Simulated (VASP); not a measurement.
Set up this calculation in VASP 6.6.1, as the native input.

```yaml
Task: electric field gradients
Functional: PBE
Potentials_or_basis: VASP PAW PBE potentials, release 64 (Si, Mo_sv)
Cutoff: 520 eV
k_mesh: 9 × 9 × 9
Occupations: fermi-dirac, width 0.02 eV
Spin: no spin polarisation
Dipole_correction: no
Further_INCAR_settings: ALGO = Normal; EDIFF = 1e-08; NBANDS = 56
```

The structure of SiMo3 lies in POSCAR:

```
SiMo3
1.0
    4.8930000000      0.0000000000      0.0000000000
    0.0000000000      4.8930000000      0.0000000000
    0.0000000000      0.0000000000      4.8930000000
Si Mo
2 6
Direct
    0.0000000000      0.0000000000      0.0000000000
    0.5000000000      0.5000000000      0.5000000000
    0.2500000000      0.0000000000      0.5000000000
    0.5000000000      0.7500000000      0.0000000000
    0.7500000000      0.0000000000      0.5000000000
    0.5000000000      0.2500000000      0.0000000000
    0.0000000000      0.5000000000      0.7500000000
    0.0000000000      0.5000000000      0.2500000000
```

One way to write it, as run:

INCAR

```
ALGO     = Normal         # electronic algorithm
EDIFF    = 1E-8           # SCF threshold, eV
ENCUT    = 520            # plane-wave cutoff, eV
GGA      = PE             # functional
ISIF     = 2              # what is computed and relaxed
ISMEAR   = -1             # smearing method
LASPH    = T              # aspherical terms in the spheres
LCHARG   = F              # write CHGCAR
LEFG     = T            
LREAL    = F              # projectors in reciprocal space
LWAVE    = F              # write WAVECAR
NBANDS   = 56             # bands
NELM     = 60             # most SCF steps
PREC     = Accurate       # precision mode
SIGMA    = 0.02           # smearing width, eV
```

KPOINTS

```
k-points
0
Gamma
  9 9 9
```

Potentials or basis: VASP PAW PBE potentials, release 64 (Si, Mo_sv).

The run is started by

```bash
$ cat potpaw_PBE.64/Si/POTCAR potpaw_PBE.64/Mo_sv/POTCAR > POTCAR
$ mpirun -np 1 vasp_std > vasp.out
```

It gave:

```yaml
Pressure: 2.3 GPa
Band_gap_on_the_k_mesh: zero (bands 46 and 47 overlap by 2.08 eV)
Largest_electric_field_gradient_by_atom: Si -0.0; Mo +44.0 V/Å²
```

Caveat: without QUAD_EFG the Cq values of the log hold for a quadrupole moment of 1 mb, not for the nuclei.

It took 2.6 min on 1 thread of AMD EPYC 7R13 Processor (Zen 3) (shared host), peak memory 0.27 GiB.
